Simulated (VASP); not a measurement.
# Ga3AsP2 (P3m1) in VASP: notebook

Ga3AsP2 is run at these levels: PBE, r2SCAN; tasks: single point.

All numbers are computed with VASP 6.6.1; they aren't measurements. Logs are shortened: lines on timing, memory, paths and dates and some standing lists are left out, and cuts for length are marked.

## 1. The cell of the first run

The structure is trigonal, space group P3m1 (No. 156). The conventional cell has a = 3.906 Å, b = 3.906 Å, c = 9.562 Å, α = 90.00°, β = 90.00°, γ = 120.00°. P (site symmetry 3m) has 4 Ga at 2.36 to 2.38 Å within 3.1 Å. Within 3.1 Å of P (site symmetry 3m) lie 4 Ga at 2.36 to 2.38 Å. Within 3.2 Å of As (site symmetry 3m) lie 4 Ga at 2.41 to 2.45 Å. Ga (site symmetry 3m) has 4 P at 2.36 to 2.38 Å within 3.1 Å. Ga (site symmetry 3m) has 3 P at 2.38 Å and 1 As at 2.45 Å within 3.1 Å. Ga (site symmetry 3m) has 1 P at 2.36 Å and 3 As at 2.41 Å within 3.1 Å.

## 2. Single point, PBE

Input file INCAR:

```
  ALGO = Normal
  EDIFF = 1E-6
  ENCUT = 520
  GGA = PE
  ISIF = 2
  ISMEAR = 0
  LASPH = True
  LCHARG = False
  LREAL = False
  LWAVE = False
  NBANDS = 36
  NELM = 60
  PREC = Accurate
  SIGMA = 0.01
```

Input file KPOINTS:

```
k-points
0
Gamma
  12 12 4
```

Input file POSCAR:

```
Ga3AsP2
1.0
    3.9059637253      0.0000000000      0.0000000000
   -1.9529818627      3.3826638124      0.0000000000
    0.0000000000      0.0000000000      9.5621795772
P As Ga
2 1 3
Direct
    0.0000000000      0.0000000000      0.0030602821
    0.3333333333      0.6666666667      0.3305233904
    0.6666666667      0.3333333333      0.6663422600
    0.3333333333      0.6666666667      0.0832499796
    0.6666666667      0.3333333333      0.4103402510
    0.0000000000      0.0000000000      0.7564838369
```

Potentials or basis: VASP PAW PBE potentials, release 64 (P, As, Ga_d).

Started as:

```
cat potpaw_PBE.64/P/POTCAR potpaw_PBE.64/As/POTCAR potpaw_PBE.64/Ga_d/POTCAR > POTCAR
mpirun -np 1 vasp_std > vasp.out
```

OUTCAR:

```text
EDIFF = 1E-6
   ENCUT = 520
   GGA = PE
   ISIF = 2
   ISMEAR = 0
   LASPH = True
   LREAL = False
   NELM = 60
   PREC = Accurate

 ion  position               nearest neighbor table
   1  0.000  0.000  0.003-   6 2.36   4 2.38   4 2.38   4 2.38
   2  0.333  0.667  0.331-   4 2.36   5 2.38   5 2.38   5 2.38
   3  0.667  0.333  0.666-   6 2.41   6 2.41   6 2.41   5 2.45
   4  0.333  0.667  0.083-   2 2.36   1 2.38   1 2.38   1 2.38
   5  0.667  0.333  0.410-   2 2.38   2 2.38   2 2.38   3 2.45
   6  0.000  0.000  0.756-   1 2.36   3 2.41   3 2.41   3 2.41

  LATTYP: Found a hexagonal cell.
 ALAT       =     3.9059637253
 C/A-ratio  =     2.4480973838

  Lattice vectors:

 A1 = (   3.9059637253,   0.0000000000,   0.0000000000)
 A2 = (  -1.9529818627,   3.3826638124,   0.0000000000)
 A3 = (   0.0000000000,   0.0000000000,   9.5621795772)

Analysis of symmetry for initial positions (statically):
=====================================================================
 Subroutine PRICEL returns:
 Original cell was already a primitive cell.

 Routine SETGRP: Setting up the symmetry group for a
 hexagonal supercell.

 Subroutine GETGRP returns: Found  6 space group operations
 (whereof  6 operations were pure point group operations)
 out of a pool of 24 trial point group operations.

The static configuration has the point symmetry C_3v.

Analysis of symmetry for dynamics (positions and initial velocities):
=====================================================================
 Subroutine PRICEL returns:
 Original cell was already a primitive cell.

 Routine SETGRP: Setting up the symmetry group for a
 hexagonal supercell.

 Subroutine GETGRP returns: Found  6 space group operations
 (whereof  6 operations were pure point group operations)
 out of a pool of 24 trial point group operations.

The dynamic configuration has the point symmetry C_3v.

 Subroutine INISYM returns: Found  6 space group operations
 (whereof  6 operations are pure point group operations),
 and found     1 'primitive' translations

----------------------------------------------------------------------------------------

                                     Primitive cell

  volume of cell :     126.3409

  direct lattice vectors                    reciprocal lattice vectors
     3.905963725  0.000000000  0.000000000     0.256018763  0.147812502  0.000000000
    -1.952981863  3.382663812  0.000000000     0.000000000  0.295625003  0.000000000
     0.000000000  0.000000000  9.562179577     0.000000000  0.000000000  0.104578668

  length of vectors
     3.905963725  3.905963725  9.562179577     0.295625003  0.295625003  0.104578668

  position of ions in fractional coordinates (direct lattice)
     0.000000000  0.000000000  0.003060282
     0.333333333  0.666666667  0.330523390
     0.666666667  0.333333333  0.666342260
     0.333333333  0.666666667  0.083249980
     0.666666667  0.333333333  0.410340251
     0.000000000  0.000000000  0.756483837

  ion indices of the primitive-cell ions
   primitive index   ion index
                 1           1
                 2           2
                 3           3
                 4           4
                 5           5
                 6           6

----------------------------------------------------------------------------------------

 KPOINTS: k-points

Automatic generation of k-mesh.
 Grid dimensions read from file:
 generate k-points for:   12   12    4

 Generating k-lattice:

  Cartesian coordinates                     Fractional coordinates (reciprocal lattice)
     0.021334897  0.012317708  0.000000000     0.083333333 -0.000000000  0.000000000
     0.000000000  0.024635417  0.000000000     0.000000000  0.083333333  0.000000000
     0.000000000  0.000000000  0.026144667     0.000000000  0.000000000  0.250000000

  Length of vectors
     0.024635417  0.024635417  0.026144667

  Shift w.r.t. Gamma in fractional coordinates (k-lattice)
     0.000000000  0.000000000  0.000000000

 Subroutine IBZKPT returns following result:
 ===========================================

 Found     69 irreducible k-points:

 Following reciprocal coordinates:
            Coordinates               Weight
  0.000000  0.000000  0.000000      1.000000
  0.083333  0.000000  0.000000      6.000000
  0.166667 -0.000000  0.000000      6.000000
  0.250000  0.000000  0.000000      6.000000
  0.333333 -0.000000  0.000000      6.000000
  0.416667  0.000000  0.000000      6.000000
[... 16 lines left out ...]
  0.166667 -0.000000  0.250000      6.000000
  0.000000  0.166667  0.250000      6.000000
 [... further k-points ...]
   k-points           NKPTS =     69   k-points in BZ     NKDIM =     69   number of bands    NBANDS=     36
   number of dos      NEDOS =    301   number of ions     NIONS =      6
   total plane-waves  NPLWV =  64800
   dimension x,y,z NGX =    30 NGY =   30 NGZ =   72
   dimension x,y,z NGXF=    60 NGYF=   60 NGZF=  144
   ions per type =               2   1   3
   NGX,Y,Z   is equivalent  to a cutoff of  12.77, 12.77, 12.52 a.u.
   NGXF,Y,Z  is equivalent  to a cutoff of  25.54, 25.54, 25.04 a.u.
 SYSTEM =  unknown system
   PREC   = accura    normal or accurate (medium, high low for compatibility)
   ISTART =      0    job   : 0-new  1-cont  2-samecut
   ICHARG =      2    charge: 1-file 2-atom 10-const
   ISPIN  =      1    spin polarized calculation?
   LNONCOLLINEAR =      F non collinear calculations
   LSORBIT =      F    spin-orbit coupling
   LASPH  =      T    aspherical Exc in radial PAW
   ENCUT  =  520.0 eV  38.22 Ry    6.18 a.u.   7.26  7.26 17.78*2*pi/ulx,y,z
   NELM   =     60;   NELMIN=  2; NELMDL= -5     # of ELM steps
   EDIFF  = 0.1E-05   stopping-criterion for ELM
   LREAL  =      F    real-space projection
   EDIFFG = 0.1E-04   stopping-criterion for IOM
   NSW    =      0    number of steps for IOM
   IBRION =     -1    ionic relax: 0-MD 1-quasi-New 2-CG
   NFREE  =      0    steps in history (QN), initial steepest desc. (CG)
   ISIF   =      2    stress and relaxation
   ISYM   =      2    0-nonsym 1-usesym 2-fastsym
   POTIM  = 0.5000    time-step for ionic-motion
   TEBEG  =    0.0;   TEEND  =   0.0 temperature during run
   PSTRESS=    0.0 pullay stress
   NELECT =      54.0000    total number of electrons
   NUPDOWN=      -1.0000    fix difference up-down
   EMIN   =  10.00;   EMAX   =-10.00  energy-range for DOS
   EFERMI =   0.00;   METHOD = LEGACY
   ISMEAR =     0;   SIGMA  =   0.01  broadening in eV -4-tet -1-fermi 0-gaus
   EFERMI_NEDOS =   21; number of points for ismear=-14 and -15
   IALGO  =     38    algorithm
   IMIX   =      4    mixing-type and parameters
     AMIX     =   0.40;   BMIX     =  1.00
     AMIX_MAG =   1.60;   BMIX_MAG =  1.00
  volume/ion in A,a.u.               =      21.06       142.10
  Fermi-wavevector in a.u.,A,eV,Ry     =   1.233175  2.330363 20.690665  1.520721
  Thomas-Fermi vector in A             =   2.367916
   LORBIT       =      0    0 simple, 1 ext, 2 COOP (PROOUT), +10 PAW based schemes
   GGA     = PE    functional components
   LHFCALC =     F    Hartree Fock is set to
   AEXX    =    0.0000 exact exchange contribution
   IVDW    =     0    specifies the selected vdW correction
   LEPSILON=     F    determine dielectric tensor
   LRPA    =     F    only Hartree local field effects (RPA)
 non-spin polarized calculation
 Gauss-broadening in eV      SIGMA  =   0.01
  energy-cutoff  :      520.00
  volume of cell :      126.34
 maximum number of plane-waves:      3456
 NGX is ok and might be reduce to    30
   NGX = 15   NGY = 15   NGZ = 35

 number of electron      54.0000027 magnetization

 Free energy of the ion-electron system (eV)
  ---------------------------------------------------
  ext. energy  EPLUGINS =         0.00000000
  ---------------------------------------------------
  free energy    TOTEN  =       -26.43671947 eV

  energy without entropy =      -26.43671947  energy(sigma->0) =      -26.43671947

 E-fermi :   4.5881     XC(G=0):  -9.7405

 val. band max:        4.4912118770   @ k =   0.0000   0.0000   0.0000
 cond. band min:       5.7076925542   @ k =   0.0000   0.0000   0.0000
 fundamental gap:      1.2164806772
 Fermi energy:         4.5880799813

 k-point     1 :       0.0000    0.0000    0.0000
  band No.  band energies     occupation
      1     -10.3751      2.00000
      2     -10.3336      2.00000
      3     -10.3093      2.00000
      4     -10.3093      2.00000
      5     -10.2812      2.00000
      6     -10.2812      2.00000
[... 28 lines left out ...]
     35       8.9572      0.00000
     36       9.3771      0.00000

 k-point     2 :       0.0833    0.0000    0.0000
  band No.  band energies     occupation
      1     -10.3764      2.00000
      2     -10.3352      2.00000
      3     -10.3110      2.00000
      4     -10.3072      2.00000
      5     -10.2819      2.00000
      6     -10.2787      2.00000
[... 28 lines left out ...]
     35       9.1040      0.00000
     36       9.3004      0.00000

 k-point     3 :       0.1667   -0.0000    0.0000
  band No.  band energies     occupation
      1     -10.3810      2.00000
      2     -10.3398      2.00000
      3     -10.3174      2.00000
      4     -10.3016      2.00000
      5     -10.2805      2.00000
      6     -10.2723      2.00000
[... 28 lines left out ...]
     35       9.4782      0.00000
     36       9.5867      0.00000
[... 742 lines left out ...]
 k-point    23 :       0.1667   -0.0000    0.2500
  band No.  band energies     occupation
      1     -10.3819      2.00000
      2     -10.3373      2.00000
      3     -10.3189      2.00000
      4     -10.3013      2.00000
      5     -10.2805      2.00000
      6     -10.2725      2.00000
[... 28 lines left out ...]
     35       9.5395      0.00000
     36       9.6378      0.00000

 k-point    24 :       0.0000    0.1667    0.2500
  band No.  band energies     occupation
      1     -10.3815      2.00000
      2     -10.3389      2.00000
      3     -10.3178      2.00000
      4     -10.3016      2.00000
      5     -10.2805      2.00000
      6     -10.2723      2.00000
[... 28 lines left out ...]
     35       9.4542      0.00000
     36       9.7951      0.00000

 [... further k-points ...]

------------------------ aborting loop because EDIFF is reached ----------------------------------------

  FORCE on cell =-STRESS in cart. coord.  units (eV):
  Direction    XX          YY          ZZ          XY          YZ          ZX
  --------------------------------------------------------------------------------------
  -------------------------------------------------------------------------------------
  Total        2.0687880      2.0687880      2.1757093     -0.0000000      0.0000000      0.0000000
  in kB       26.2350949     26.2350949     27.5910043     -0.0000000      0.0000000      0.0000000
  external PRESSURE =      26.6870647 kB  Pullay stress =       0.0000000 kB

 VOLUME and BASIS-vectors are now :
 -----------------------------------------------------------------------------
  energy-cutoff  :      520.00
  volume of cell :      126.34
      direct lattice vectors                 reciprocal lattice vectors
     3.905963725  0.000000000  0.000000000     0.256018763  0.147812502  0.000000000
    -1.952981863  3.382663812  0.000000000     0.000000000  0.295625003  0.000000000
     0.000000000  0.000000000  9.562179577     0.000000000  0.000000000  0.104578668

 POSITION                                       TOTAL-FORCE (eV/Angst)
 -----------------------------------------------------------------------------------
      0.00000      0.00000      0.02926         0.000000     -0.000000      0.016746
     -0.00000      2.25511      3.16052        -0.000000     -0.000000      0.003569
      1.95298      1.12755      6.37168         0.000000     -0.000000     -0.031232
     -0.00000      2.25511      0.79605        -0.000000     -0.000000     -0.010095
      1.95298      1.12755      3.92375        -0.000000      0.000000     -0.056405
      0.00000      0.00000      7.23363         0.000000      0.000000      0.077418
 -----------------------------------------------------------------------------------
    total drift:                               -0.000005      0.000002     -0.000659

  FREE ENERGIE OF THE ION-ELECTRON SYSTEM (eV)
  ---------------------------------------------------
  free  energy   TOTEN  =       -26.4367194665 eV

  energy  without entropy=      -26.4367194665  energy(sigma->0) =      -26.43671947
```

Run time: 8.6 min. Hardware: 1 thread of Intel Xeon 8259CL, shared host; peak memory 0.43 GiB.

What came out:

```yaml
Free_energy: -26.4367 eV
Pressure: 2.7 GPa
Largest_force: 0.077 eV/Å
Band_gap_on_the_k_mesh: 1.22 eV
```

Forces on the atoms (eV/Å):
```
P    0.000  0.000  0.017
P    0.000  0.000  0.004
As   0.000  0.000 -0.031
Ga   0.000  0.000 -0.010
Ga   0.000  0.000 -0.056
Ga   0.000  0.000  0.077
```

Levels at points of the mesh, in eV from the valence-band top:
```
           k point  band 24  band 25  band 26  band 27  band 28  band 29  band 30  band 31
(0.00, 0.00, 0.00)    -0.93    -0.13     0.00     0.00     1.22     1.38     1.71     3.68
(0.50, 0.00, 0.00)    -2.76    -2.60    -1.89    -1.55     1.46     1.62     2.37     2.63
(0.00, 0.00, 0.50)    -0.70    -0.70    -0.19    -0.19     1.26     1.87     2.21     4.11
(0.50, 0.00, 0.50)    -2.65    -2.37    -1.24    -1.19     1.31     1.71     2.03     3.35
```

## 3. Single point, r2SCAN

POSCAR is that of step 2.

Input file INCAR.step1:

```
PREC     = Accurate       # precision mode
ENCUT    = 520            # plane-wave cutoff, eV
ISMEAR   = 0              # smearing method
SIGMA    = 0.01           # smearing width, eV
LREAL    = F              # projectors in reciprocal space
LASPH    = T              # aspherical terms in the spheres
NELM     = 100            # most SCF steps
NBANDS   = 36             # bands
GGA      = PE             # functional
ALGO     = Normal         # electronic algorithm
EDIFF    = 1E-4           # SCF threshold, eV
LWAVE    = T              # write WAVECAR
LCHARG   = F              # write CHGCAR
```

Input file INCAR.step2:

```
PREC     = Accurate       # precision mode
ENCUT    = 520            # plane-wave cutoff, eV
EDIFF    = 1E-7           # SCF threshold, eV
ISMEAR   = 0              # smearing method
SIGMA    = 0.01           # smearing width, eV
LREAL    = F              # projectors in reciprocal space
LASPH    = T              # aspherical terms in the spheres
NELM     = 100            # most SCF steps
ALGO     = Normal         # electronic algorithm
ISIF     = 2              # what is computed and relaxed
LWAVE    = F              # write WAVECAR
LCHARG   = F              # write CHGCAR
METAGGA  = R2SCAN         # meta-GGA
LMIXTAU  = T            
NBANDS   = 36             # bands
ISTART   = 1
```

Input file KPOINTS:

```
Automatic mesh
0
Gamma
  12 12 4
```

Potentials or basis: VASP PAW PBE potentials, release 64 (P, As, Ga_d).

Started as:

```
cat potpaw_PBE.64/P/POTCAR potpaw_PBE.64/As/POTCAR potpaw_PBE.64/Ga_d/POTCAR > POTCAR
cp INCAR.step1 INCAR
mpirun -np 1 vasp_std > vasp.out
cp INCAR.step2 INCAR
mpirun -np 1 vasp_std > vasp.out
```

Wall time 25 min (1 thread of Intel Xeon 8259CL, shared host); peak memory 0.45 GiB.

It converged, with:

| Property | Result |
| --- | --- |
| Free energy | -69.9331 eV |
| Pressure | 0.0 GPa |
| Largest force | 0.017 eV/Å |
| Band gap on the k mesh | 1.62 eV (least direct gap 1.70 eV) |

Forces in eV/Å, atoms in the order of the input:
```
P    0.000  0.000  0.002
P    0.000  0.000 -0.002
As   0.000  0.000 -0.003
Ga   0.000  0.000  0.002
Ga   0.000  0.000 -0.017
Ga   0.000  0.000  0.017
```

Stress tensor (GPa, compression positive):
```
-0.06  0.00  0.00
 0.00 -0.06  0.00
 0.00  0.00  0.09
```

Levels at points of the mesh, in eV from the valence-band top:
```csv
k point,band 23,band 24,band 25,band 26,band 27,band 28,band 29,band 30,band 31,band 32
"(0.00, 0.00, 0.00)",-0.96,-0.96,-0.13,0.00,0.00,1.70,1.75,2.10,3.98,3.98
"(0.50, 0.00, 0.00)",-2.93,-2.83,-2.67,-1.96,-1.61,1.73,1.91,2.70,2.98,4.83
"(0.00, 0.00, 0.50)",-1.38,-0.71,-0.71,-0.20,-0.20,1.62,2.27,2.62,4.44,4.44
"(0.50, 0.00, 0.50)",-3.49,-2.75,-2.46,-1.29,-1.24,1.67,1.99,2.33,3.68,3.71
```

Caveat: the PAW data sets were made with another functional, which shifts forces and pressure a little.
